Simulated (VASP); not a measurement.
The system is C.

```
C
1.0
     2.46100    0.00000    0.00000
    -1.23050    2.13129    0.00000
     0.00000    0.00000    6.70800
C
4
Direct
  0.00000 0.00000 0.25000
  0.00000 0.00000 0.75000
  0.33333 0.66667 0.25000
  0.66667 0.33333 0.75000
```

Base run:

```yaml
Program: VASP 6.6.1
Functional: PBE
Dispersion: D2
Potentials_or_basis: VASP PAW PBE potentials, release 64 (C)
Cutoff: 520 eV
k_mesh: 9 × 9 × 3
Occupations: gaussian, width 0.02 eV
Spin: no spin polarisation
```

Its results: band gap on the k mesh zero (bands 8 and 9 overlap by 0.02 eV); pressure 0.8 GPa.

Problem. The run is repeated on the same cell with these changes: dispersion from D2 to TS. What comes out?

Solution. Band gap on the k mesh zero (bands 8 and 9 overlap by 0.02 eV); pressure -0.2 GPa.

Of two timed runs behind this (inputs of 4 atoms), the shorter took 11 s of wall time and the longer 13 s, on one MPI rank of Intel Xeon Platinum 8259CL (Skylake/Cascade Lake). The hosts were shared with other jobs, which can slow a run.
